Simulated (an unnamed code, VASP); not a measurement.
**MgI2 in VASP and in the unnamed code**

Contents of POSCAR:

```
MgI2
1.0
    0.0000000000      3.7557205859      3.7181633801
    3.7557205859      0.0000000000      3.7181633801
    3.7557205859      3.7557205859      0.0000000000
Mg I
1 2
Direct
    0.0000000000      0.0000000000      0.0000000000
    0.2500000000      0.2500000000      0.2500000000
    0.7500000000      0.7500000000      0.7500000000
```

Contents of INCAR.step1:

```
PREC = Accurate
ENCUT = 520
EDIFF = 1E-5
ISMEAR = 0
SIGMA = 0.01
LREAL = False
LASPH = True
NELM = 100
ALGO = Normal
ISIF = 2
LWAVE = True
NBANDS = 15
GGA = PE
```

Contents of INCAR.step2:

```
PREC = Accurate
ENCUT = 520
EDIFF = 1E-6
ISMEAR = 0
SIGMA = 0.01
LREAL = False
LASPH = True
NELM = 100
ALGO = Normal
ISIF = 2
LWAVE = False
LCHARG = True
GGA = PE
LHFCALC = True
HFSCREEN = 0.2079
PRECFOCK = Normal
LELF = True
LVHAR = True
NBANDS = 15
ISTART = 1
```

File KPOINTS:

```
regular mesh
0
Gamma
  4 4 4
```

Input for the unnamed code:

```yaml
crystal:
  lattice:
    - [0.0, 3.7557205859, 3.7181633801]
    - [3.7557205859, 0.0, 3.7181633801]
    - [3.7557205859, 3.7557205859, 0.0]
  atoms:
    - { symbol: Mg, position: [0.0, 0.0, 0.0] }
    - { symbol: I, position: [0.25, 0.25, 0.25] }
    - { symbol: I, position: [0.75, 0.75, 0.75] }
kpoints:
  mp_grid: { grid: [4, 4, 4] }
  band_path:
    path:
      - [0.0, 0.0, 0.0]
      - [0.5, 0.0, 0.5]
      - [0.625, 0.25, 0.625]
      - [0.375, 0.375, 0.75]
      - [0.5, 0.5, 0.5]
      - [0.5, 0.25, 0.75]
      - [0.5, 0.5, 0.0]
    npoints: 1
hamiltonian:
  xc: hse06
scf:
  occupations: { method: fixed }
  n_extra_bands: 4
output:
  forces: true
  stress: true
  eigenvalues: true
```

Change from the starting cell: uniaxial_z strain -1.0%.

Alike in both runs: task single point; functional HSE06; k mesh 4 × 4 × 4; no spin polarisation.

|  | VASP | unnamed code |
| --- | --- | --- |
| version | VASP 6.6.1 | unnamed code |
| potentials or method | VASP PAW PBE potentials, release 64 (Mg, I) | plane waves, PAW |
| plane-wave cutoff (eV) | 520 | 420 |
| occupations | gaussian, width 0.01 eV | fixed |
| valence electrons in the cell | 16 | 44 |

```tsv
	VASP	unnamed code	unnamed code less VASP
gap on the k mesh at the Fermi level (eV)	1.33	1.39	+0.060
pressure (GPa)	-0.3	-0.1	+0.13
traceless stress, the component that is largest in VASP (GPa)	0.62	0.62	+0.001
```

VASP's potentials hold 16 valence electrons a cell and the unnamed code's 44, so a difference there can come from the potentials and not from the codes. The unnamed code's warnings: stress exchange threshold loose, stress scf threshold loose.

Spin-orbit coupling is off throughout.

Time and hardware:

- unnamed code: 63 s of wall time on 2 threads of an Arm Neoverse V2, started by `dft run input.yaml --threads 2 --pin off --max-ram 2211MiB --backend cpu --events-out ev --progress --plain --runs-dir out`.

Each time is that of a single run on a shared host, so it is rough. A run may also have computed things that aren't shown. The unnamed code was a development build. These times show the scale of the cost.
